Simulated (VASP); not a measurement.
**Ca: vibrations by perturbation theory with rpbe exchange, lyp correlation**

Ca:

```
CELL_PARAMETERS angstrom
-2.24000 2.24000 2.24000
2.24000 -2.24000 2.24000
2.24000 2.24000 -2.24000
ATOMIC_POSITIONS crystal
Ca 0.00000 0.00000 0.00000
```

This isn't the form of Ca at room conditions, which is fcc.

```
Program                : VASP 6.6.1
Task                   : vibrations by perturbation theory
Functional             : rpbe exchange, lyp correlation
Potentials or basis    : VASP PAW PBE potentials, release 64 (Ca_sv)
Cutoff                 : 500 eV
k mesh                 : 6 × 6 × 6
Occupations            : methfessel-paxton, width 0.1 eV
Spin                   : collinear spin
Starting moments       : [0.5] μB
Dipole correction      : no
Further INCAR settings : ALGO = Normal; EDIFF = 1e-08; NBANDS = 15; IBRION = 8; NSW = 1
```

| Quantity | Value |
| --- | --- |
| Net moment | 0.14 μB per cell |
| Site moments | Ca +0.03 μB |
| Valence electrons inside the program's atomic spheres | Ca 8.07 |

Run time: 110 s on 1 thread of Intel(R) Xeon(R) Platinum 8259CL CPU @ 2.50GHz (Skylake/Cascade Lake), with other jobs on the host, peak memory 0.23 GiB.

Caveat: a moment this small can come from the mesh or the smearing.
